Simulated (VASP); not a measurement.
# Mg3TiCu4 (P6/mmm) in VASP: single point with PBE

Aim: the single point of Mg3TiCu4 with PBE.

All numbers are computed with VASP 6.6.1; they aren't measurements. Logs are shortened: lines on timing, memory, paths and dates and some standing lists are left out, and cuts for length are marked.

**1. The cell of the first run**

It takes space group P6/mmm (No. 191, hexagonal). The conventional cell has a = 5.119 Å, b = 5.119 Å, c = 6.596 Å, α = 90.00°, β = 90.00°, γ = 120.00°. Mg (site symmetry mmm) has 4 Mg at 2.56 Å and 4 Cu at 2.61 Å within 3.4 Å. Ti (site symmetry 6/mmm) has 12 Cu at 3.17 Å and 12 Mg at 4.17 Å within 4.2 Å. Cu (site symmetry 3m) has 4 Cu at 2.29 to 2.96 Å and 3 Mg at 2.61 Å within 3.0 Å.

The cell was generated, and may not be a known phase.

**2. Single point, PBE**

Input file INCAR:

```
PREC = Accurate ; ENCUT = 600
EDIFF = 1E-6 ; ISMEAR = 0
SIGMA = 0.2 ; LREAL = False
LASPH = True ; NELM = 120
ALGO = Normal ; ISIF = 2
LWAVE = False ; LCHARG = True
GGA = PE ; LELF = True
LVHAR = True ; NBANDS = 41
GGA_COMPAT = False
```

Input file KPOINTS:

```
Automatic mesh
0
Gamma
  4 4 3
```

Input file POSCAR:

```
Mg3TiCu4
1.0
    5.1191034211      0.0000000030      0.0000000000
   -2.5595517131      4.4332736058      0.0000000000
    0.0000000000      0.0000000000      6.5961921015
Mg Ti Cu
3 1 4
Direct
    0.5000000000      0.0000000000      0.0000000000
    0.0000000000      0.5000000000      0.0000000000
    0.5000000000      0.5000000000      0.0000000000
    0.0000000000      0.0000000000      0.5000000000
    0.3333333333      0.6666666667      0.3264012463
    0.3333333333      0.6666666667      0.6735987537
    0.6666666667      0.3333333333      0.6735987537
    0.6666666667      0.3333333333      0.3264012463
```

Potentials or basis: VASP PAW PBE potentials, release 64 (Mg, Ti_sv, Cu).

Run with:

```console
$ cat potpaw_PBE.64/Mg/POTCAR potpaw_PBE.64/Ti_sv/POTCAR potpaw_PBE.64/Cu/POTCAR > POTCAR
$ mpirun -np 1 vasp_std > vasp.out
```

OUTCAR:

```text
PREC = Accurate
   ENCUT = 600
   EDIFF = 1E-6
   ISMEAR = 0
   LREAL = False
   LASPH = True
   NELM = 120
   ISIF = 2
   GGA = PE

 ion  position               nearest neighbor table
   1  0.500  0.000  0.000-   3 2.56   3 2.56   2 2.56   2 2.56   7 2.61   8 2.61   5 2.61   6 2.61

   2  0.000  0.500  0.000-   3 2.56   3 2.56   1 2.56   1 2.56   7 2.61   8 2.61   5 2.61   6 2.61

   3  0.500  0.500  0.000-   1 2.56   1 2.56   2 2.56   2 2.56   7 2.61   8 2.61   5 2.61   6 2.61

   4  0.000  0.000  0.500-
   5  0.333  0.667  0.326-   6 2.29   1 2.61   2 2.61   3 2.61
   6  0.333  0.667  0.674-   5 2.29   1 2.61   2 2.61   3 2.61
   7  0.667  0.333  0.674-   8 2.29   1 2.61   2 2.61   3 2.61
   8  0.667  0.333  0.326-   7 2.29   1 2.61   2 2.61   3 2.61

  LATTYP: Found a hexagonal cell.
 ALAT       =     5.1191034211
 C/A-ratio  =     1.2885444108

  Lattice vectors:

 A1 = (   5.1191034211,   0.0000000030,   0.0000000000)
 A2 = (  -2.5595517131,   4.4332736058,   0.0000000000)
 A3 = (   0.0000000000,   0.0000000000,   6.5961921015)

Analysis of symmetry for initial positions (statically):
=====================================================================
 Subroutine PRICEL returns:
 Original cell was already a primitive cell.

 Routine SETGRP: Setting up the symmetry group for a
 hexagonal supercell.

 Subroutine GETGRP returns: Found 24 space group operations
 (whereof 24 operations were pure point group operations)
 out of a pool of 24 trial point group operations.

The static configuration has the point symmetry D_6h.

Analysis of symmetry for dynamics (positions and initial velocities):
=====================================================================
 Subroutine PRICEL returns:
 Original cell was already a primitive cell.

 Routine SETGRP: Setting up the symmetry group for a
 hexagonal supercell.

 Subroutine GETGRP returns: Found 24 space group operations
 (whereof 24 operations were pure point group operations)
 out of a pool of 24 trial point group operations.

The dynamic configuration has the point symmetry D_6h.

 Subroutine INISYM returns: Found 24 space group operations
 (whereof 24 operations are pure point group operations),
 and found     1 'primitive' translations

----------------------------------------------------------------------------------------

                                     Primitive cell

  volume of cell :     149.6965

  direct lattice vectors                    reciprocal lattice vectors
     5.119103421  0.000000003  0.000000000     0.195346708  0.112783474  0.000000000
    -2.559551713  4.433273606  0.000000000    -0.000000000  0.225566949  0.000000000
     0.000000000  0.000000000  6.596192101     0.000000000  0.000000000  0.151602619

  length of vectors
     5.119103421  5.119103421  6.596192101     0.225566949  0.225566949  0.151602619

  position of ions in fractional coordinates (direct lattice)
     0.500000000  0.000000000  0.000000000
     0.000000000  0.500000000  0.000000000
     0.500000000  0.500000000  0.000000000
     0.000000000  0.000000000  0.500000000
     0.333333333  0.666666667  0.326401246
     0.333333333  0.666666667  0.673598754
     0.666666667  0.333333333  0.673598754
     0.666666667  0.333333333  0.326401246

  ion indices of the primitive-cell ions
   primitive index   ion index
                 1           1
                 2           2
                 3           3
                 4           4
                 5           5
                 6           6
                 7           7
                 8           8

----------------------------------------------------------------------------------------

 KPOINTS: Automatic mesh

Automatic generation of k-mesh.
 Grid dimensions read from file:
 generate k-points for:    4    4    3

 Generating k-lattice:

  Cartesian coordinates                     Fractional coordinates (reciprocal lattice)
     0.048836677  0.028195869  0.000000000     0.250000000  0.000000000  0.000000000
    -0.000000000  0.056391737  0.000000000     0.000000000  0.250000000  0.000000000
     0.000000000  0.000000000  0.050534206     0.000000000  0.000000000  0.333333333

  Length of vectors
     0.056391737  0.056391737  0.050534206

  Shift w.r.t. Gamma in fractional coordinates (k-lattice)
     0.000000000  0.000000000  0.000000000

 Subroutine IBZKPT returns following result:
 ===========================================

 Found      8 irreducible k-points:

 Following reciprocal coordinates:
            Coordinates               Weight
  0.000000  0.000000  0.000000      1.000000
  0.250000 -0.000000  0.000000      6.000000
  0.500000 -0.000000  0.000000      3.000000
  0.250000  0.250000  0.000000      6.000000
  0.000000  0.000000  0.333333      2.000000
  0.250000 -0.000000  0.333333     12.000000
  0.500000 -0.000000  0.333333      6.000000
  0.250000  0.250000  0.333333     12.000000
   k-points           NKPTS =      8   k-points in BZ     NKDIM =      8   number of bands    NBANDS=     41
   number of dos      NEDOS =    301   number of ions     NIONS =      8
   total plane-waves  NPLWV =  95256
   dimension x,y,z NGX =    42 NGY =   42 NGZ =   54
   dimension x,y,z NGXF=    84 NGYF=   84 NGZF=  108
   ions per type =               3   1   4
   NGX,Y,Z   is equivalent  to a cutoff of  13.64, 13.64, 13.61 a.u.
   NGXF,Y,Z  is equivalent  to a cutoff of  27.28, 27.28, 27.22 a.u.
 SYSTEM =  unknown system
   PREC   = accura    normal or accurate (medium, high low for compatibility)
   ISTART =      0    job   : 0-new  1-cont  2-samecut
   ICHARG =      2    charge: 1-file 2-atom 10-const
   ISPIN  =      1    spin polarized calculation?
   LNONCOLLINEAR =      F non collinear calculations
   LSORBIT =      F    spin-orbit coupling
   LASPH  =      T    aspherical Exc in radial PAW
   ENCUT  =  600.0 eV  44.10 Ry    6.64 a.u.  10.22 10.22 13.17*2*pi/ulx,y,z
   NELM   =    120;   NELMIN=  2; NELMDL= -5     # of ELM steps
   EDIFF  = 0.1E-05   stopping-criterion for ELM
   LREAL  =      F    real-space projection
   EDIFFG = 0.1E-04   stopping-criterion for IOM
   NSW    =      0    number of steps for IOM
   IBRION =     -1    ionic relax: 0-MD 1-quasi-New 2-CG
   NFREE  =      0    steps in history (QN), initial steepest desc. (CG)
   ISIF   =      2    stress and relaxation
   ISYM   =      2    0-nonsym 1-usesym 2-fastsym
   POTIM  = 0.5000    time-step for ionic-motion
   TEBEG  =    0.0;   TEEND  =   0.0 temperature during run
   PSTRESS=    0.0 pullay stress
   NELECT =      62.0000    total number of electrons
   NUPDOWN=      -1.0000    fix difference up-down
   EMIN   =  10.00;   EMAX   =-10.00  energy-range for DOS
   EFERMI =   0.00;   METHOD = LEGACY
   ISMEAR =     0;   SIGMA  =   0.20  broadening in eV -4-tet -1-fermi 0-gaus
   EFERMI_NEDOS =   21; number of points for ismear=-14 and -15
   IALGO  =     38    algorithm
   IMIX   =      4    mixing-type and parameters
     AMIX     =   0.40;   BMIX     =  1.00
     AMIX_MAG =   1.60;   BMIX_MAG =  1.00
  volume/ion in A,a.u.               =      18.71       126.28
  Fermi-wavevector in a.u.,A,eV,Ry     =   1.220304  2.306041 20.261016  1.489143
  Thomas-Fermi vector in A             =   2.355526
   LORBIT       =      0    0 simple, 1 ext, 2 COOP (PROOUT), +10 PAW based schemes
   GGA     = PE    functional components
   LHFCALC =     F    Hartree Fock is set to
   AEXX    =    0.0000 exact exchange contribution
   IVDW    =     0    specifies the selected vdW correction
   LEPSILON=     F    determine dielectric tensor
   LRPA    =     F    only Hartree local field effects (RPA)
 non-spin polarized calculation
 Gauss-broadening in eV      SIGMA  =   0.20
  energy-cutoff  :      600.00
  volume of cell :      149.70
 maximum number of plane-waves:      5013
 NGX is ok and might be reduce to    42

 number of electron      61.9999974 magnetization

 Free energy of the ion-electron system (eV)
  ---------------------------------------------------
  ext. energy  EPLUGINS =         0.00000000
  ---------------------------------------------------
  free energy    TOTEN  =       -22.55022939 eV

  energy without entropy =      -22.39043243  energy(sigma->0) =      -22.47033091

 E-fermi :   4.0204     XC(G=0):  -9.8474

 val. band max:        4.0034218532   @ k =   0.2500  -0.0000   0.3333
 cond. band min:       4.0978458175   @ k =   0.5000  -0.0000   0.3333
 fundamental gap:      0.0944239643
 Fermi energy:         4.0203928412

 k-point     1 :       0.0000    0.0000    0.0000
  band No.  band energies     occupation
      1     -53.9744      2.00000
      2     -30.2670      2.00000
      3     -30.1431      2.00000
      4     -30.1431      2.00000
      5      -3.2958      2.00000
      6       0.0310      2.00000
[... 33 lines left out ...]
     40       7.0479      0.00000
     41       7.8510      0.00000

 k-point     2 :       0.2500   -0.0000    0.0000
  band No.  band energies     occupation
      1     -53.9744      2.00000
      2     -30.2669      2.00000
      3     -30.1434      2.00000
      4     -30.1431      2.00000
      5      -2.8658      2.00000
      6      -0.2930      2.00000
[... 33 lines left out ...]
     40       7.6159      0.00000
     41       7.8255      0.00000

 k-point     3 :       0.5000   -0.0000    0.0000
  band No.  band energies     occupation
      1     -53.9744      2.00000
      2     -30.2669      2.00000
      3     -30.1437      2.00000
      4     -30.1432      2.00000
      5      -2.0004      2.00000
      6      -1.1859      2.00000
[... 171 lines left out ...]
      2     -30.2669      2.00000
      3     -30.1437      2.00000
      4     -30.1432      2.00000
      5      -1.6405      2.00000
      6      -0.8276      2.00000
[... 33 lines left out ...]
     40       8.5937      0.00000
     41       8.9296      0.00000

 k-point     8 :       0.2500    0.2500    0.3333
  band No.  band energies     occupation
      1     -53.9744      2.00000
      2     -30.2669      2.00000
      3     -30.1435      2.00000
      4     -30.1433      2.00000
      5      -1.7413      2.00000
      6      -0.5865      2.00000
[... 33 lines left out ...]
     40       7.9225      0.00000
     41       8.5602      0.00000

------------------------ aborting loop because EDIFF is reached ----------------------------------------

  FORCE on cell =-STRESS in cart. coord.  units (eV):
  Direction    XX          YY          ZZ          XY          YZ          ZX
  --------------------------------------------------------------------------------------
  -------------------------------------------------------------------------------------
  Total        0.2494060      0.2494060      0.1923643      0.0000000      0.0000000      0.0000000
  in kB        2.6693518      2.6693518      2.0588433      0.0000000      0.0000000      0.0000000
  external PRESSURE =       2.4658490 kB  Pullay stress =       0.0000000 kB

 VOLUME and BASIS-vectors are now :
 -----------------------------------------------------------------------------
  energy-cutoff  :      600.00
  volume of cell :      149.70
      direct lattice vectors                 reciprocal lattice vectors
     5.119103421  0.000000003  0.000000000     0.195346708  0.112783474  0.000000000
    -2.559551713  4.433273606  0.000000000    -0.000000000  0.225566949  0.000000000
     0.000000000  0.000000000  6.596192101     0.000000000  0.000000000  0.151602619

 POSITION                                       TOTAL-FORCE (eV/Angst)
 -----------------------------------------------------------------------------------
      2.55955      0.00000      0.00000         0.000000      0.000000      0.000000
     -1.27978      2.21664      0.00000         0.000000      0.000000      0.000000
      1.27978      2.21664      0.00000         0.000000      0.000000      0.000000
      0.00000      0.00000      3.29810         0.000000      0.000000      0.000000
     -0.00000      2.95552      2.15301        -0.000000     -0.000000     -0.000674
     -0.00000      2.95552      4.44319        -0.000000     -0.000000      0.000674
      2.55955      1.47776      4.44319         0.000000      0.000000      0.000674
      2.55955      1.47776      2.15301         0.000000      0.000000     -0.000674
 -----------------------------------------------------------------------------------
    total drift:                                0.000000      0.000000      0.000000

  FREE ENERGIE OF THE ION-ELECTRON SYSTEM (eV)
  ---------------------------------------------------
  free  energy   TOTEN  =       -22.5502293881 eV

  energy  without entropy=      -22.3904324317  energy(sigma->0) =      -22.47033091
```

Wall time 1.8 min (1 thread of Intel Xeon 8481C, shared host); peak memory 0.32 GiB.

Results:

```yaml
Free_energy: -22.5502 eV
Pressure: 0.2 GPa
Band_gap_on_the_k_mesh: zero (bands 31 and 32 overlap by 0.85 eV)
```

Levels at points of the mesh, in eV from the Fermi level:
```
           k point  band 27  band 28  band 29  band 30  band 31  band 32  band 33  band 34  band 35  band 36
(0.00, 0.00, 0.00)    -2.17    -0.62    -0.62    -0.60     0.37     0.37     0.43     1.64     1.64     2.16
(0.50, 0.00, 0.00)    -1.82    -1.71    -1.19    -1.10    -1.03    -0.49    -0.10     0.45     0.50     0.99
```

The gap in the log of VASP goes by the Fermi energy; the results here count the filled bands.